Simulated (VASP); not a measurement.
Here is a VASP 6.6.1 calculation.

The input INCAR:

```
  PREC = Accurate
  ENCUT = 600
  EDIFF = 1E-7
  ISMEAR = 0
  SIGMA = 0.2
  LREAL = False
  LASPH = True
  NELM = 200
  ALGO = Normal
  ISIF = 3
  LWAVE = False
  LCHARG = False
  GGA = PE
  IBRION = 2
  NSW = 36
  EDIFFG = -0.08
  GGA_COMPAT = False
  NELMIN = 4
  LMAXMIX = 6
```

File KPOINTS:

```
regular mesh
0
Gamma
  6 6 3
```

Contents of POSCAR:

```
DyY2O
1.0
    3.3173614400      0.0000000000      0.0000000000
    0.0000000000      3.3173614400      0.0000000000
    0.0000000000      0.0000000000      6.6927152800
Y Dy O
2 1 1
Direct
    0.5000000000      0.5000000000      0.2260580100
    0.5000000000      0.5000000000      0.7739419900
    0.0000000000      0.0000000000      0.5000000000
    0.0000000000      0.0000000000      0.0000000000
```

Potentials or basis: VASP PAW PBE potentials, release 64 (Y_sv, Dy_3, O), 4f in core.

Launch:

```console
$ cat potpaw_PBE.64/Y_sv/POTCAR potpaw_PBE.64/Dy_3/POTCAR potpaw_PBE.64/O/POTCAR > POTCAR
$ mpirun -np 1 vasp_std > vasp.out
```

(1) Estimate the relaxed cell.

(2) Estimate the band gap on the k mesh.

(3) What does it give for the relaxed volume?

## Answers

(1) a = 3.198 Å, b = 3.198 Å, c = 8.670 Å, α = 90.00°, β = 90.00°, γ = 90.00°.

(2) zero (an odd number of electrons rules out a gap without spin polarisation).

(3) 22.17 Å³/atom.

Caveat: the volume moved by over 15 % at a fixed basis, so the end points are rough; spin-orbit coupling is left out, which moves the levels of the heavy elements; the 4f electrons are frozen in the core, so they carry no moment and show no levels; an odd number of electrons without spin polarisation forces a metal; a magnetic or distorted state may lie lower; the run has no spin polarisation.

Time and hardware: the PBE cell relaxation behind this (4 atoms in its input) took 4.8 min (wall time) on one MPI rank of Intel Xeon Platinum 8488C (Sapphire Rapids). The host was shared with other jobs, which can slow a run.
